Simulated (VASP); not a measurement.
Runs of VASP 6.6.1 on AlP. It takes space group F-43m (No. 216, cubic). Conventional cell: a = 5.479 Å, b = 5.479 Å, c = 5.479 Å, α = 90.00°, β = 90.00°, γ = 90.00°. Within 3.1 Å of Al (site symmetry -43m) lie 4 P at 2.37 Å. P (site symmetry -43m) has 4 Al at 2.37 Å within 3.1 Å. 

| task | level | potentials or basis | k mesh | cutoff (eV) | GW scheme | GW iterations | cutoff of the response function | frequency points | empty bands | gap on the mesh (eV) | pressure (GPa) |
| --- | --- | --- | --- | --- | --- | --- | --- | --- | --- | --- | --- |
| single point | PBE | VASP PAW PBE potentials, release 64 (Al, P) | 8 × 8 × 8 | 500 | - | - | - | - | - | 1.60 | 1.3 |
| single point | PBE | VASP PAW PBE potentials, release 64 (Al, P) | 4 × 4 × 4 | 500 | - | - | - | - | - | (a) | 1.7 |
| single point | r2SCAN | VASP PAW PBE potentials, release 64 (Al, P) | 4 × 4 × 4 | 550 | - | - | - | - | - | 1.91 | 0.1 |
| single point | PBEsol | VASP PAW PBE potentials, release 64 (Al, P) | 4 × 4 × 4 | 500 | - | - | - | - | - | 1.43 | 0.1 |
| single point | PBE | VASP PAW PBE potentials, release 64 (Al, P) | 6 × 6 × 6 | 500 | - | - | - | - | - | 1.60 | 1.3 |

Alike in all rows: no spin polarisation; cell a = 3.874 Å, angles 60.0°, 2 atoms; smearing gaussian 0.01 eV.

**Question.** Fill in the values left out.

**Answer.** (a) 1.58.

Caveats: some runs use coarse meshes; the PAW data sets were made with another functional, which shifts forces and pressure a little (some runs).

A k mesh can miss the band edges.

Wall time of the runs with 2 atoms in the input: PBEsol single point, 8.2 s; PBE single point (3 runs), 8.7 to 21 s each; r2SCAN single point, 50 s. They ran on one MPI rank of AMD EPYC 7R13. Launch command: `mpirun -np 1 vasp_std > vasp.out`. Each time covers all that its run computed. The hosts were shared, so the times are rough.
